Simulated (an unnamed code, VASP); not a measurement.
Co in VASP and in the unnamed code

The input INCAR:

```
ALGO = Normal
EDIFF = 1E-6
ENCUT = 520
GGA = RE
ISIF = 2
ISMEAR = -1
ISPIN = 2
LASPH = True
LCHARG = False
LMAXMIX = 4
LORBIT = 11
LREAL = False
LWAVE = False
MAGMOM = 3.2 3.2
NBANDS = 20
NELM = 150
PREC = Accurate
SIGMA = 0.3
```

Contents of KPOINTS:

```
k-points
0
Gamma
  13 13 7
```

Contents of POSCAR:

```
Co
1.0
    2.4648934833      0.0000000000      0.0000000000
   -1.2324467416      2.1346602783      0.0000000000
    0.0000000000      0.0000000000      4.0009053153
Co
2
Direct
    0.3333333333      0.6666666667      0.2500000000
    0.6666666667      0.3333333333      0.7500000000
```

Input for the unnamed code:

```yaml
crystal:
  lattice:
    - [2.464893483265334, 0.0, 0.0]
    - [-1.232446741632667, 2.1346602783333894, 0.0]
    - [0.0, 0.0, 4.0009053152833935]
  atoms:
    - { symbol: Co, position: [0.3333333333333333, 0.6666666666666666, 0.25], spin: 3.2 }
    - { symbol: Co, position: [0.6666666666666666, 0.3333333333333333, 0.75], spin: 3.2 }
basis:
  ecutwfc: 630.0
  xc_grid: 3
kpoints:
  mp_grid:
    grid: [13, 13, 7]
hamiltonian:
  xc: revpbe
magnetization:
  spin_polarized: true
scf:
  n_extra_bands: 12
  occupations:
    method: fermi_dirac
    width: 0.3
```

Alike in both runs: task single point; functional revPBE; k mesh 13 × 13 × 7; occupations fermi-dirac, width 0.3 eV; collinear spin.

|  | VASP | unnamed code |
| --- | --- | --- |
| version | VASP 6.6.1 | unnamed code |
| potentials or method | VASP PAW PBE potentials, release 64 (Co), cutoff 520 eV | plane waves, PAW |
| valence electrons in the cell | 18 | 34 |

The unnamed code gave:

```
net moment per atom (μB)                                      : 1.35
size of the moment on the site where the two differ most (μB) : 1.41
```

Problem. Which values does VASP return?

Solution. net moment per atom (μB): 1.34; size of the moment on the site where the two differ most (μB): 1.36.

VASP's potentials were made for PBE, not for revPBE. Site moments also hang on the region over which each program counts them. VASP's potentials hold 18 valence electrons a cell and the unnamed code's 34, so a difference there can come from the potentials and not from the codes. The unnamed code's warnings: given moment on shells.
